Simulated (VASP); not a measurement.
# SiPO4 (I-4) in VASP: notebook, part 2 of 2

VASP 6.6.1.

## (4) Single point, PBE

The input, INCAR:

```
SYSTEM = SiPO4
PREC = Accurate
ENCUT = 600
EDIFF = 1E-6
ISMEAR = -5
SIGMA = 0.1
LREAL = .FALSE.
LASPH = .TRUE.
NELM = 120
ALGO = Normal
ISIF = 2
LWAVE = .FALSE.
LCHARG = .FALSE.
GGA = PE
NBANDS = 26
GGA_COMPAT = .FALSE.
```

The input, KPOINTS:

```
Automatic mesh
0
G
  5 5 5
  0 0 0
```

The input, POSCAR:

```
SiPO4
1.0
    0.0000000000      4.6405340000      0.0000000000
    4.6405340000      0.0000000000      0.0000000000
    2.3202670000      2.3202670000     -3.5564570000
P Si O
1 1 4
Direct
    0.0000000000      0.0000000000      0.0000000000
    0.7500000000      0.2500000000      0.5000000000
    0.3910000000      0.2690000000      0.7380000000
    0.7310000000      0.1290000000      0.2620000000
    0.8710000000      0.9930000000      0.7380000000
    0.0070000000      0.6090000000      0.2620000000
```

Potentials or basis: VASP PAW PBE potentials, release 64 (P, Si, O).

On the command line:

```console
$ cat potpaw_PBE.64/P/POTCAR potpaw_PBE.64/Si/POTCAR potpaw_PBE.64/O/POTCAR > POTCAR
$ mpirun -np 1 vasp_std > vasp.out
```

OUTCAR:

```text
SYSTEM = SiPO4
   PREC = Accurate
   ENCUT = 600
   EDIFF = 1E-6
   ISMEAR = -5
   LREAL = .FALSE.
   LASPH = .TRUE.
   NELM = 120
   ISIF = 2
   GGA = PE

 ion  position               nearest neighbor table
   1  0.000  0.000  0.000-   3 1.65   4 1.65   5 1.65   6 1.65   2 2.92   2 2.92   2 2.92   2 2.92

   2  0.750  0.250  0.500-   3 1.54   4 1.54   5 1.54   6 1.54   1 2.92   1 2.92   1 2.92   1 2.92

   3  0.391  0.269  0.738-   2 1.54   1 1.65
   4  0.731  0.129  0.262-   2 1.54   1 1.65
   5  0.871  0.993  0.738-   2 1.54   1 1.65
   6  0.007  0.609  0.262-   2 1.54   1 1.65

  LATTYP: Found a body centered tetragonal cell.
 ALAT       =     4.6405340000
 C/A-ratio  =     1.5327792017

  Lattice vectors:

 A1 = (  -2.3202670000,   2.3202670000,   3.5564570000)
 A2 = (   2.3202670000,  -2.3202670000,   3.5564570000)
 A3 = (   2.3202670000,   2.3202670000,  -3.5564570000)

Analysis of symmetry for initial positions (statically):
=====================================================================
 Subroutine PRICEL returns:
 Original cell was already a primitive cell.

 Routine SETGRP: Setting up the symmetry group for a
 body centered tetragonal supercell.

 Subroutine GETGRP returns: Found  4 space group operations
 (whereof  4 operations were pure point group operations)
 out of a pool of 16 trial point group operations.

The static configuration has the point symmetry S_4 .

Analysis of symmetry for dynamics (positions and initial velocities):
=====================================================================
 Subroutine PRICEL returns:
 Original cell was already a primitive cell.

 Routine SETGRP: Setting up the symmetry group for a
 body centered tetragonal supercell.

[... 128 lines left out ...]
   IMIX   =      4    mixing-type and parameters
     AMIX     =   0.40;   BMIX     =  1.00
     AMIX_MAG =   1.60;   BMIX_MAG =  1.00
  volume/ion in A,a.u.               =      12.76        86.14
  Fermi-wavevector in a.u.,A,eV,Ry     =   1.236502  2.336651 20.802469  1.528938
  Thomas-Fermi vector in A             =   2.371108
   LORBIT       =      0    0 simple, 1 ext, 2 COOP (PROOUT), +10 PAW based schemes
   GGA     = PE    functional components
   LHFCALC =     F    Hartree Fock is set to
   AEXX    =    0.0000 exact exchange contribution
   IVDW    =     0    specifies the selected vdW correction
   LEPSILON=     F    determine dielectric tensor
   LRPA    =     F    only Hartree local field effects (RPA)
 non-spin polarized calculation
 Fermi weights with tetrahedron method with Bloechl corrections
  energy-cutoff  :      600.00
  volume of cell :       76.59
 maximum number of plane-waves:      2591
 NGX is ok and might be reduce to    40
   NGX = 19   NGY = 19   NGZ = 19

 number of electron      33.0000007 magnetization

 Free energy of the ion-electron system (eV)
  ---------------------------------------------------
  ext. energy  EPLUGINS =         0.00000000
  ---------------------------------------------------
  free energy    TOTEN  =       -40.24321049 eV

  energy without entropy =      -40.24321049  energy(sigma->0) =      -40.24321049

 E-fermi :   7.3746     XC(G=0):  -9.1821

 val. band max:        7.3371480642   @ k =  -0.2000   0.0000   0.2000
 cond. band min:       7.4063858295   @ k =  -0.2000  -0.4000  -0.0000
 fundamental gap:      0.0692377653
 Fermi energy:         7.3746432754

 k-point     1 :       0.0000    0.0000    0.0000
  band No.  band energies     occupation
      1     -19.5343      2.00000
      2     -16.9370      2.00000
      3     -16.9370      2.00000
      4     -16.7936      2.00000
      5      -9.8911      2.00000
      6      -5.6919      2.00000
[... 598 lines left out ...]
     25      14.2536      0.00000
     26      14.9400      0.00000

------------------------ aborting loop because EDIFF is reached ----------------------------------------

  FORCE on cell =-STRESS in cart. coord.  units (eV):
  Direction    XX          YY          ZZ          XY          YZ          ZX
  --------------------------------------------------------------------------------------
  -------------------------------------------------------------------------------------
  Total       14.5954716     14.5954716     13.8394918      0.0000005      0.0000000      0.0000000
  in kB      305.3340476    305.3340476    289.5191166      0.0000113      0.0000000      0.0000000
  external PRESSURE =     300.0624039 kB  Pullay stress =       0.0000000 kB

 VOLUME and BASIS-vectors are now :
 -----------------------------------------------------------------------------
  energy-cutoff  :      600.00
  volume of cell :       76.59
      direct lattice vectors                 reciprocal lattice vectors
     0.000000000  4.640534000  0.000000000     0.000000000  0.215492441  0.140589356
     4.640534000  0.000000000  0.000000000     0.215492441  0.000000000  0.140589356
     2.320267000  2.320267000 -3.556457000     0.000000000  0.000000000 -0.281178712

 POSITION                                       TOTAL-FORCE (eV/Angst)
 -----------------------------------------------------------------------------------
      0.00000      0.00000      0.00000        -0.000000     -0.000000     -0.000000
      2.32027      4.64053     -1.77823        -0.000000     -0.000000     -0.000000
      2.96066      3.52681     -2.62467         2.282253     -3.005788     -2.575261
      1.20654      4.00014     -0.93179        -3.005788     -2.282253      2.575261
      6.32041      5.75426     -2.62467        -2.282253      3.005788     -2.575261
      3.43400      0.64039     -0.93179         3.005788      2.282253      2.575261
 -----------------------------------------------------------------------------------
    total drift:                                0.000001      0.000000     -0.000001

  FREE ENERGIE OF THE ION-ELECTRON SYSTEM (eV)
  ---------------------------------------------------
  free  energy   TOTEN  =       -40.2432104891 eV

  energy  without entropy=      -40.2432104891  energy(sigma->0) =      -40.24321049
```

OSZICAR:

```text
N       E                     dE             d eps       ncg     rms          rms(c)
DAV:   1     0.191194339806E+03    0.19119E+03   -0.18335E+04  1092   0.128E+03
DAV:   2    -0.345707351331E+02   -0.22577E+03   -0.21856E+03  1398   0.290E+02
DAV:   3    -0.465496848142E+02   -0.11979E+02   -0.11890E+02  1414   0.662E+01
DAV:   4    -0.466638205597E+02   -0.11414E+00   -0.11403E+00  1400   0.718E+00
DAV:   5    -0.466651222659E+02   -0.13017E-02   -0.13020E-02  1424   0.760E-01    0.270E+01
DAV:   6    -0.402320518998E+02    0.64331E+01   -0.17850E+01  1300   0.287E+01    0.147E+01
DAV:   7    -0.402587927260E+02   -0.26741E-01   -0.95424E-01  1384   0.568E+00    0.725E+00
DAV:   8    -0.402428609871E+02    0.15932E-01   -0.72573E-02  1390   0.216E+00    0.103E+00
DAV:   9    -0.402423661988E+02    0.49479E-03   -0.10787E-02  1456   0.698E-01    0.181E-01
DAV:  10    -0.402431318105E+02   -0.76561E-03   -0.15482E-03  1166   0.244E-01    0.650E-02
DAV:  11    -0.402431868713E+02   -0.55061E-04   -0.11928E-04  1382   0.739E-02    0.446E-02
DAV:  12    -0.402432010619E+02   -0.14191E-04   -0.11948E-05  1170   0.233E-02    0.242E-02
DAV:  13    -0.402432094550E+02   -0.83932E-05   -0.67190E-06  1164   0.172E-02    0.587E-03
DAV:  14    -0.402432104646E+02   -0.10095E-05   -0.12771E-06   984   0.719E-03    0.288E-03
DAV:  15    -0.402432104891E+02   -0.24575E-07   -0.95475E-08   666   0.221E-03
   1 F= -.40243210E+02 E0= -.40243210E+02  d E =0.000000E+00
```

It took 30 s on 1 thread of Intel Xeon 6975P-C (Granite Rapids), shared host; peak memory 0.24 GiB.

Results:

```
Free energy   : -40.2432 eV
Pressure      : 30.0 GPa
Largest force : 4.569 eV/Å
```

Forces in eV/Å, atoms in the order of the input:
```
P    0.000  0.000  0.000
Si   0.000  0.000  0.000
O    2.282 -3.006 -2.575
O   -3.006 -2.282  2.575
O   -2.282  3.006 -2.575
O    3.006  2.282  2.575
```

Stress tensor (GPa, compression positive):
```
30.53  0.00  0.00
 0.00 30.53  0.00
 0.00  0.00 28.95
```

Levels at points of the mesh, in eV from the Fermi level:
| k point | band 14 | band 15 | band 16 | band 17 | band 18 | band 19 |
| --- | --- | --- | --- | --- | --- | --- |
| (0.00, 0.00, 0.00) | -8.31 | -7.15 | -7.15 | -1.38 | 0.61 | 2.60 |

Caveat: an odd number of electrons without spin polarisation forces a metal; a magnetic or distorted state may lie lower; tetrahedron occupations give inexact forces and stress in metals.
